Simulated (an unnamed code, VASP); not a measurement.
# Two plane-wave programs on CaPtSe2

INCAR

```
PREC     = Accurate       # precision mode
ENCUT    = 600            # plane-wave cutoff, eV
EDIFF    = 1E-6           # SCF threshold, eV
ISMEAR   = 0              # smearing method
SIGMA    = 0.1            # smearing width, eV
LREAL    = F              # projectors in reciprocal space
LASPH    = T              # aspherical terms in the spheres
NELM     = 60             # most SCF steps
ALGO     = Normal         # electronic algorithm
ISIF     = 3              # what is computed and relaxed
LWAVE    = F              # write WAVECAR
LCHARG   = F              # write CHGCAR
GGA      = PE             # functional
IBRION   = 2              # ionic algorithm
NSW      = 90             # ionic steps
EDIFFG   = -0.04          # ionic threshold
```

Contents of KPOINTS:

```
Automatic mesh
0
Gamma
  6 6 2
```

POSCAR

```
CaPtSe2
1.0
    3.7533437100      0.0000000000      0.0000000000
   -1.8766718600      3.2504910100      0.0000000000
    0.0000000000      0.0000000000     11.6447373400
Ca Pt Se
2 2 4
Direct
    0.6666666700      0.3333333300      0.3605371900
    0.3333333300      0.6666666700      0.8605371900
    0.6666666700      0.3333333300      0.1118004400
    0.3333333300      0.6666666700      0.6118004400
    0.0000000000      0.0000000000      0.0000000000
    0.3333333300      0.6666666700      0.2210743700
    0.0000000000      0.0000000000      0.5000000000
    0.6666666700      0.3333333300      0.7210743700
```

Input for the unnamed code:

```yaml
crystal:
  lattice:
    - [3.75334371, 0.0, 0.0]
    - [-1.87667186, 3.25049101, 0.0]
    - [0.0, 0.0, 11.64473734]
  atoms:
    - { symbol: Ca, position: [0.66666667, 0.33333333, 0.36053719] }
    - { symbol: Ca, position: [0.33333333, 0.66666667, 0.86053719] }
    - { symbol: Pt, position: [0.66666667, 0.33333333, 0.11180044] }
    - { symbol: Pt, position: [0.33333333, 0.66666667, 0.61180044] }
    - { symbol: Se, position: [0.0, 0.0, 0.0] }
    - { symbol: Se, position: [0.33333333, 0.66666667, 0.22107437] }
    - { symbol: Se, position: [0.0, 0.0, 0.5] }
    - { symbol: Se, position: [0.66666667, 0.33333333, 0.72107437] }
basis:
  ecutwfc: 420
kpoints:
  mp_grid: { grid: [6, 6, 2] }
hamiltonian:
  xc: pbe
scf:
  occupations: { method: gaussian, width: 0.1 }
  lower_state_search: "off"
output:
  forces: true
  stress: true
  eigenvalues: true
relax:
  adjacent_minimum: "off"
  f_tol: 0.04
  max_steps: 70
  cell: { stress_tol: 0.4 }
```

Alike in both runs: task relaxation of cell and atoms; functional PBE; k mesh 6 × 6 × 2; occupations gaussian, width 0.1 eV; no spin polarisation.

```csv
,VASP,unnamed code
version,VASP 6.6.1,unnamed code
potentials or method,"VASP PAW PBE potentials, release 64 (Ca_sv, Pt, Se), cutoff 600 eV","scalar-relativistic, plane waves, PAW"
valence electrons in the cell,64,120
```

The unnamed code gave:

```
gap on the k mesh at the Fermi level, each at its own relaxed structure (eV)  : none
relaxed volume (Å³/atom)                                                      : 22.43
relaxed length of the cell vector where the two differ most in proportion (Å) : 12.179
```

**Question.** What did VASP give for the same quantities?

**Answer.** gap on the k mesh at the Fermi level, each at its own relaxed structure (eV): none; relaxed volume (Å³/atom): 22.56; relaxed length of the cell vector where the two differ most in proportion (Å): 12.275.

A gap of «none» marks a metal or a gap that the smearing closes. VASP's potentials hold 64 valence electrons a cell and the unnamed code's 120, so a difference there can come from the potentials and not from the codes.

Neither program's run includes spin-orbit coupling. Noted on VASP's run: the volume moved by over 15 %.

How long it took:

- unnamed code: 227 s of wall time on 1 thread of an Arm Neoverse N1, started by `dft run input.yaml --threads 1 --pin off --max-ram 2560MiB --backend cpu --events-out ev --progress --plain --runs-dir out`.

Each time is that of a single run on a shared host, so it is rough. The unnamed code's time covers its whole relaxation, of 7 steps. The unnamed code was a development build.
